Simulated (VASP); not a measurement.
Set up this calculation in VASP 6.6.1, as the native input.

```yaml
Task: single point
Functional: b88 exchange, pbe correlation
Potentials_or_basis: VASP PAW PBE potentials, release 64 (Se, Ti_sv)
Cutoff: 500 eV
k_mesh: 9 × 9 × 5
Occupations: fermi-dirac, width 0.05 eV
Spin: no spin polarisation
Dipole_correction: no
Further_INCAR_settings: ALGO = Normal; EDIFF = 1e-06; NBANDS = 19
```

The structure of TiSe2 lies in POSCAR:

```
TiSe2
1.0
    3.4882103579      0.0000000000      0.0000000000
   -1.7441051790      3.0208787837      0.0000000000
    0.0000000000      0.0000000000      5.9228549177
Se Ti
2 1
Direct
    0.6666666667      0.3333333333      0.7448000000
    0.3333333333      0.6666666667      0.2552000000
    0.0000000000      0.0000000000      0.0000000000
```

These files were run (other wordings do the same):

INCAR

```
PREC     = Accurate       # precision mode
ENCUT    = 500            # plane-wave cutoff, eV
EDIFF    = 1E-6           # SCF threshold, eV
ISMEAR   = -1             # smearing method
SIGMA    = 0.05           # smearing width, eV
LREAL    = F              # projectors in reciprocal space
LASPH    = T              # aspherical terms in the spheres
NELM     = 120            # most SCF steps
ALGO     = Normal         # electronic algorithm
ISIF     = 2              # what is computed and relaxed
LWAVE    = F              # write WAVECAR
LCHARG   = F              # write CHGCAR
GGA      = LIBXC          # functional
LIBXC1   = GGA_X_B88    
LIBXC2   = GGA_C_PBE    
NBANDS   = 19             # bands
GGA_COMPAT= F
```

KPOINTS

```
regular mesh
0
Gamma
  9 9 5
```

Potentials or basis: VASP PAW PBE potentials, release 64 (Se, Ti_sv).

Command:

```sh
$ cat potpaw_PBE.64/Se/POTCAR potpaw_PBE.64/Ti_sv/POTCAR > POTCAR
$ mpirun -np 1 vasp_std > vasp.out
```

Results of the run:

```json
{
  "Pressure": "5.2 GPa",
  "Largest force": "0.504 eV/Å",
  "Band gap on the k mesh": "zero (bands 12 and 13 overlap by 0.64 eV)"
}
```

Caveat: the cell stands under pressure; the PAW data sets were made with another functional, which shifts forces and pressure a little.

Wall time 41 s on 1 thread of AMD EPYC 9R45 (Zen 5) (shared host), peak memory 0.18 GiB.
